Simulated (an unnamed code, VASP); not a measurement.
**One calculation of B2F, two programs**

Contents of INCAR:

```
PREC = Accurate
ENCUT = 520
EDIFF = 1E-6
ISMEAR = 0
SIGMA = 0.1
LREAL = False
LASPH = True
NELM = 80
ALGO = Normal
ISIF = 2
LWAVE = False
LCHARG = False
GGA = PE
NBANDS = 14
```

File KPOINTS:

```
Automatic mesh
0
Gamma
  6 6 6
```

POSCAR

```
B2F
1.0
    3.0423988500      0.0000000000      0.0000000000
   -1.5211994200      2.6347946900      0.0000000000
    0.0000000000      0.0000000000      3.5481789300
B F
2 1
Direct
    0.3333333300      0.6666666700      0.5000000000
    0.6666666700      0.3333333300      0.5000000000
    0.0000000000      0.0000000000      0.0000000000
```

Input for the unnamed code:

```yaml
crystal:
  lattice:
    - [3.04239885, 0.0, 0.0]
    - [-1.52119942, 2.63479469, 0.0]
    - [0.0, 0.0, 3.54817893]
  atoms:
    - { symbol: B, position: [0.33333333, 0.66666667, 0.5] }
    - { symbol: B, position: [0.66666667, 0.33333333, 0.5] }
    - { symbol: F, position: [0.0, 0.0, 0.0] }
basis:
  ecutwfc: 420
kpoints:
  mp_grid: { grid: [6, 6, 6] }
hamiltonian:
  xc: pbe
scf:
  occupations: { method: gaussian, width: 0.1 }
  lower_state_search: "off"
output:
  forces: true
  stress: true
  eigenvalues: true
```

Alike in both runs: task single point; functional PBE; k mesh 6 × 6 × 6; occupations gaussian, width 0.1 eV; no spin polarisation.

|  | VASP | unnamed code |
| --- | --- | --- |
| version | VASP 6.6.1 | unnamed code |
| potentials or method | VASP PAW PBE potentials, release 64 (B, F) | scalar-relativistic, plane waves, PAW |
| plane-wave cutoff (eV) | 520 | 420 |
| valence electrons in the cell | 13 | 13 |

|  | VASP | unnamed code | unnamed code less VASP |
| --- | --- | --- | --- |
| gap on the k mesh at the Fermi level (eV) | none | none | - |
| pressure (GPa) | -2.1 | -1.9 | +0.20 |
| traceless stress, the component that is largest in VASP (GPa) | 15.54 | 15.55 | +0.007 |

A gap of «none» marks a metal or a gap that the smearing closes.

The k mesh is coarse, so the values compare programs but aren't converged.

Time and hardware:

- unnamed code: 0.54 s of wall time on 1 thread of an AMD EPYC 7R13 (Zen 3), started by `dft run input.yaml --threads 1 --pin off --max-ram 2560MiB --backend cpu --events-out ev --progress --plain --runs-dir out`.

Each time is that of a single run on a host shared with other jobs, which can slow it. A run may also have computed things that aren't shown. The unnamed code was a development build.
